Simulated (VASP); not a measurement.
Set up this calculation in VASP 6.6.1, as the native input.

```yaml
Task: single point
Functional: PBE
Potentials_or_basis: VASP PAW PBE potentials, release 64 (Si, O)
Cutoff: 520 eV
k_mesh: 4 × 4 × 4
Occupations: gaussian, width 0.05 eV
Spin: no spin polarisation
Dipole_correction: no
Further_INCAR_settings: ALGO = Normal; EDIFF = 1e-06; NBANDS = 40
```

The structure of Si4O7 (a cell with a defect) lies in POSCAR:

```
Si4O7
1.0
    5.0799801732      0.0000000000      0.0000000000
    0.0000000000      5.0799801732      0.0000000000
    0.0000000000      0.0000000000      7.0914769300
Si O
4 7
Direct
    0.2944292339      0.2944292339      0.0000000000
    0.2055707661      0.7944292339      0.2500000000
    0.7055707661      0.7055707661      0.5000000000
    0.7944292339      0.2055707661      0.7500000000
    0.4053663613      0.7409644515      0.4248320116
    0.7590355485      0.9053663613      0.6748320116
    0.5946336387      0.2590355485      0.9248320116
    0.7409644515      0.4053663613      0.5751679884
    1.1923926827      1.1621995705      0.1965904320
    0.2590355485      0.5946336387      0.0751679884
    0.0946336387      0.2409644515      0.8251679884
```

This cell differs from its parent crystal: atoms taken out, atom 9 moved 1.000 of the way to it and +0.450 Å across, host rigid.

These files were run (other wordings do the same):

INCAR

```
PREC = Accurate
ENCUT = 520
EDIFF = 1E-6
ISMEAR = 0
SIGMA = 0.05
LREAL = False
LASPH = True
NELM = 60
ALGO = Normal
ISIF = 2
LWAVE = False
LCHARG = False
GGA = PE
NBANDS = 40
```

KPOINTS

```
Automatic mesh
0
Gamma
  4 4 4
```

Potentials or basis: VASP PAW PBE potentials, release 64 (Si, O).

The run is started by

```console
$ cat potpaw_PBE.64/Si/POTCAR potpaw_PBE.64/O/POTCAR > POTCAR
$ mpirun -np 1 vasp_std > vasp.out
```

Results of the run:

```
Pressure               : -2.3 GPa
Largest force          : 4.685 eV/Å
Band gap on the k mesh : 2.44 eV
```

Caveat: the cell differs from its parent crystal (atoms taken out, atom 9 moved 1.000 of the way to it and +0.450 Å across, host rigid).

Run time: 4.7 min on 1 thread of Intel(R) Xeon(R) Platinum 8275CL CPU @ 3.00GHz (Skylake/Cascade Lake) (shared host), peak memory 0.38 GiB.
